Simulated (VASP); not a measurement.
Input of a VASP 6.6.1 run:

File INCAR:

```
SYSTEM = Be2CdSe3
ALGO     = Normal         ! electronic algorithm
EDIFF    = 1E-6           ! SCF threshold, eV
ENCUT    = 600            ! plane-wave cutoff, eV
GGA      = PE             ! functional
GGA_COMPAT= .False.      
ISIF     = 2              ! what is computed and relaxed
ISMEAR   = 0              ! smearing method
LASPH    = .True.         ! aspherical terms in the spheres
LCHARG   = .False.        ! write CHGCAR
LREAL    = .False.        ! projectors in reciprocal space
LWAVE    = .False.        ! write WAVECAR
NBANDS   = 26             ! bands
NELM     = 120            ! most SCF steps
PREC     = Accurate       ! precision mode
SIGMA    = 0.15           ! smearing width, eV
```

Contents of KPOINTS:

```
k-points
0
Gamma
  3 3 2
  0 0 0
```

Contents of POSCAR:

```
Be2CdSe3
1.0
    4.4492458420      0.0000000000      0.0000000000
    0.0000000000      4.4492458420      0.0000000000
    0.0000000000      0.0000000000      7.9760178571
Be Cd Se
2 1 3
Direct
    0.0000000000      0.5000000000      0.5000000000
    0.5000000000      0.0000000000      0.5000000000
    0.0000000000      0.0000000000      0.0000000000
    0.0000000000      0.0000000000      0.6924119893
    0.0000000000      0.0000000000      0.3075880107
    0.5000000000      0.5000000000      0.5000000000
```

Potentials or basis: VASP PAW PBE potentials, release 64 (Be, Cd, Se).

Command:

```sh
$ cat potpaw_PBE.64/Be/POTCAR potpaw_PBE.64/Cd/POTCAR potpaw_PBE.64/Se/POTCAR > POTCAR
$ mpirun -np 1 vasp_std > vasp.out
```

Problem. Estimate the largest force.

Solution. 0.111 eV/Å.

Problem. Predict the pressure.

Solution. 0.7 GPa.

Problem. Predict the band gap on the k mesh.

Solution. 0.19 eV (least direct gap 0.97 eV).

Forces in eV/Å, atoms in the order of the input:
```
Be   0.000  0.000  0.000
Be   0.000  0.000  0.000
Cd   0.000  0.000  0.000
Se   0.000  0.000 -0.111
Se   0.000  0.000  0.111
Se   0.000  0.000  0.000
```

Caveat: the k points lie up to 0.47 Å⁻¹ apart; semilocal functionals underestimate gaps, and a narrow one can read as zero. A k mesh can miss the band edges.

The PBE single point behind this (6 atoms in its input) took 50 s on one MPI rank of Intel Xeon 8481C. The host was shared with other jobs.
